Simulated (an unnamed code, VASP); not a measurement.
**Cs2AgBiBr6 in VASP and in the unnamed code**

Contents of INCAR:

```
SYSTEM = Cs2AgBiBr6
  PREC = Accurate
  ENCUT = 600
  EDIFF = 1E-7
  ISMEAR = -1
  SIGMA = 0.02
  LREAL = .False.
  LASPH = .True.
  NELM = 100
  ALGO = Normal
  ISIF = 3
  LWAVE = .False.
  LCHARG = .False.
  GGA = PS
  IBRION = 2
  NSW = 80
  EDIFFG = -0.01
```

KPOINTS

```
regular mesh
0
Gamma
  4 4 4
  0 0 0
```

Contents of POSCAR:

```
Cs2AgBiBr6
1.0
    0.0000000000      5.6161000000      5.6161000000
    5.6161000000      0.0000000000      5.6161000000
    5.6161000000      5.6161000000      0.0000000000
Cs Ag Bi Br
2 1 1 6
Direct
    0.2500000000      0.2500000000      0.2500000000
    0.7500000000      0.7500000000      0.7500000000
    0.5000000000      0.5000000000      0.5000000000
    0.0000000000      0.0000000000      0.0000000000
    0.2505500000      0.7494500000      0.2505500000
    0.2505500000      0.7494500000      0.7494500000
    0.7494500000      0.2505500000      0.7494500000
    0.7494500000      0.2505500000      0.2505500000
    0.2505500000      0.2505500000      0.7494500000
    0.7494500000      0.7494500000      0.2505500000
```

Input for the unnamed code:

```yaml
crystal:
  lattice:
    - [0.0, 5.6161, 5.6161]
    - [5.6161, 0.0, 5.6161]
    - [5.6161, 5.6161, 0.0]
  atoms:
    - { symbol: Cs, position: [0.25, 0.25, 0.25] }
    - { symbol: Cs, position: [0.75, 0.75, 0.75] }
    - { symbol: Ag, position: [0.5, 0.5, 0.5] }
    - { symbol: Bi, position: [0.0, 0.0, 0.0] }
    - { symbol: Br, position: [0.25055, 0.74945, 0.25055] }
    - { symbol: Br, position: [0.25055, 0.74945, 0.74945] }
    - { symbol: Br, position: [0.74945, 0.25055, 0.74945] }
    - { symbol: Br, position: [0.74945, 0.25055, 0.25055] }
    - { symbol: Br, position: [0.25055, 0.25055, 0.74945] }
    - { symbol: Br, position: [0.74945, 0.74945, 0.25055] }
  symmetry: { tolerance: 0.0003 }
hamiltonian:
  xc: pbesol
  pseudopotentials: { kind: paw, paw: { folder: soft_1 } }
basis:
  ecutwfc: 420
magnetization:
  spin_polarized: false
scf:
  occupations: { method: fermi_dirac, width: 0.02 }
kpoints:
  mp_grid: { grid: [4, 4, 4], shift: [0, 0, 0] }
output:
  forces: true
  stress: true
  eigenvalues: true
relax:
  max_steps: 60
  cell: {}
```

Alike in both runs: task relaxation of cell and atoms; functional PBEsol; k mesh 4 × 4 × 4; occupations fermi-dirac, width 0.02 eV; no spin polarisation.

```csv
,VASP,unnamed code
version,VASP 6.6.1,unnamed code
potentials or method,"VASP PAW PBE potentials, release 64 (Cs_sv, Ag, Bi_d, Br)",PAW plane waves
plane-wave cutoff (eV),600,420
valence electrons in the cell,86,94
```

VASP gave:

- gap on the k mesh at the Fermi level, each at its own relaxed structure (eV): 1.10
- relaxed volume (Å³/atom): 35.00
- relaxed length of the cell vector where the two differ most in proportion (Å): 7.910

Question: Which values does the unnamed code return?

Answer: gap on the k mesh at the Fermi level, each at its own relaxed structure (eV): 1.10; relaxed volume (Å³/atom): 35.01; relaxed length of the cell vector where the two differ most in proportion (Å): 7.911.

VASP's potentials were made for PBE, not for PBEsol, and the unnamed code warns of the same on its side. VASP's potentials hold 86 valence electrons a cell and the unnamed code's 94, so a difference there can come from the potentials and not from the codes.

Neither program's run includes spin-orbit coupling.

Cost of the runs:

- unnamed code: 12 s of wall time on 4 threads of an Intel Xeon Platinum 8488C (Sapphire Rapids), started by `dft run input.yaml --threads 4 --pin off --max-ram 10240MiB --backend cpu --events-out ev --progress --plain --runs-dir out`.

Each time is that of a single run on a host shared with other jobs, which can slow it. The unnamed code's time covers its whole relaxation, of 5 steps. The unnamed code was a development build. These times show the scale of the cost.
